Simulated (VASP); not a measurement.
Runs of VASP 6.6.1 on C. Symmetry: Cmme, No. 67, orthorhombic system. The conventional cell has a = 2.456 Å, b = 4.254 Å, c = 7.173 Å, α = 90.00°, β = 90.00°, γ = 90.00°. Within 1.9 Å of C (site symmetry m) lie 3 C at 1.42 Å. 

| k mesh | smearing | pressure (GPa) | largest force (eV/Å) |
| --- | --- | --- | --- |
| 9 × 9 × 3 | gaussian 0.1 eV | -3.6 | 0.03 |
| 6 × 6 × 2, shifted | gaussian 0.1 eV | -3.7 | 0.02 |
| 1 × 1 × 1 | gaussian 0.1 eV | 20.8 | 0.04 |
| 6 × 6 × 1, shifted | gaussian 0.1 eV | (a) | 0.02 |
| 6 × 6 × 2 | gaussian 0.1 eV | -3.4 | 0.03 |
| 9 × 9 × 3 | gaussian 0.2 eV | -3.6 | 0.02 |
| 12 × 12 × 4 | gaussian 0.1 eV | -3.6 | 0.03 |
| 9 × 9 × 3 | gaussian 0.05 eV | -3.6 | 0.03 |

Alike in all rows: task single point; level LDA; potentials or basis VASP PAW LDA potentials, release 64 (C); no spin polarisation; cell as given; cutoff (eV) 600.

Q: Fill in the values left out.

A: (a) -3.0.

Caveats: some runs use coarse meshes; the cell stands under tension (at least some runs).

Cost: 8 timed runs behind this (LDA single point; inputs of 4 atoms) took 3.1 to 36 s of wall time each (median 13 s), on one MPI rank of Intel Xeon Platinum 8488C (Sapphire Rapids). Launch command of the longest: `mpirun -np 1 vasp_std > vasp.out`. The hosts were shared with other jobs, which can slow a run.
